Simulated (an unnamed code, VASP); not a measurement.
**CaTiBe2O6: VASP beside the unnamed code**

```xyz
10
Lattice="2.3871 4.1346 0.0000 -2.3871 4.1346 0.0000 0.0000 -2.7564 5.3276" Properties=species:S:1:pos:R:3 pbc="T T T"
Ca    0.0000    0.0000    0.0000
Ti    0.0000    2.7564    2.6638
Be    0.0000    0.0000    3.8918
Be    0.0000    5.5129    1.4358
O    -1.1709    3.9912    3.8998
O    -0.4839    1.1250    3.8998
O     1.6548    3.1531    3.8998
O     1.1709    1.5217    1.4278
O     0.4839    4.3878    1.4278
O    -1.6548    2.3598    1.4278
```

Alike in both runs: task single point; functional r2SCAN; k mesh 6 × 6 × 6; no spin polarisation.

|  | VASP | unnamed code |
| --- | --- | --- |
| version | VASP 6.6.1 | unnamed code |
| potentials or method | VASP PAW PBE potentials, release 64 (Ca_sv, Ti_sv, Be, O), cutoff 520 eV | PAW plane waves |
| occupations | fermi-dirac, width 0.1 eV | fermi-dirac |
| valence electrons in the cell | 62 | 62 |

```csv
,VASP,unnamed code,unnamed code less VASP
rms of the force components (eV/Å),7.350,7.549,+0.1995
```

VASP's potentials were made for PBE, not for r2SCAN. Atom by atom the forces differ by 0.201 eV/Å (rms over components). The unnamed code's warnings: structure snapped to symmetry.
